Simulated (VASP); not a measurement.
Runs of VASP 6.6.1 on TaN. The structure is that of space group P-6m2 (No. 187), or close to it. The cells are those of the table. 

| task | potentials or basis | cell | cutoff (eV) | gap on the mesh (eV) | pressure (GPa) |
| --- | --- | --- | --- | --- | --- |
| single point | VASP PAW LDA potentials, release 64 (Ta_pv, N) | a = 2.879, b = 2.879, c = 2.883 Å, angles 90.0, 90.0, 120.0°, 2 atoms | 600 | none | 4.6 |
| electric field gradients | VASP PAW LDA potentials, release 64 (Ta_pv, N) | a = 2.938, b = 2.938, c = 2.912 Å, angles 90.0, 90.0, 120.0°, 2 atoms | 520 | none | (a) |
| single point | VASP PAW LDA potentials, release 64 (Ta_pv, N) | a = 2.938, b = 2.938, c = 2.941 Å, angles 90.0, 90.0, 120.0°, 2 atoms | 600 | none | (b) |
| electric field gradients | VASP PAW LDA potentials, release 64 (Ta_sv_GW, N) | a = 2.938, b = 2.963, c = 2.883 Å, angles 90.4, 91.1, 120.9°, 2 atoms | 520 | none | -10.4 |
| electric field gradients | VASP PAW LDA potentials, release 64 (Ta_pv, N) | a = 2.938, b = 2.938, c = 2.941 Å, angles 90.0, 90.0, 120.0°, 2 atoms | 520 | none | -16.6 |

Alike in all rows: level LDA; no spin polarisation; k mesh 12 × 12 × 10; smearing fermi-dirac 0.02 eV.

Problem. Estimate the missing entries.

Solution. (a) -13.3; (b) -16.7.

Caveats: spin-orbit coupling is left out, which moves the levels of the heavy elements; the stress differs along the axes, from -26 to -12 GPa (at least some runs); the stress differs along the axes, from -4 to 9 GPa (at least some runs); the stress differs along the axes, from -19 to -11 GPa (at least some runs); the cell stands under tension (at least some runs).

A k mesh can miss the band edges, and the runs leave out spin-orbit coupling on Ta.

A gap of «none» marks levels without a gap at the run's occupations.

The runs don't all hold the same shells in valence.

Time and hardware: 5 timed runs behind this (inputs of 2 atoms) needed 17 s to 5.9 min of wall time each (median 27 s), on one MPI rank of AMD EPYC 7R43 (Zen 3) or Intel Xeon 8481C. Launch command: `mpirun -np 1 vasp_std > vasp.out`. The hosts were shared with other jobs, which can slow a run.
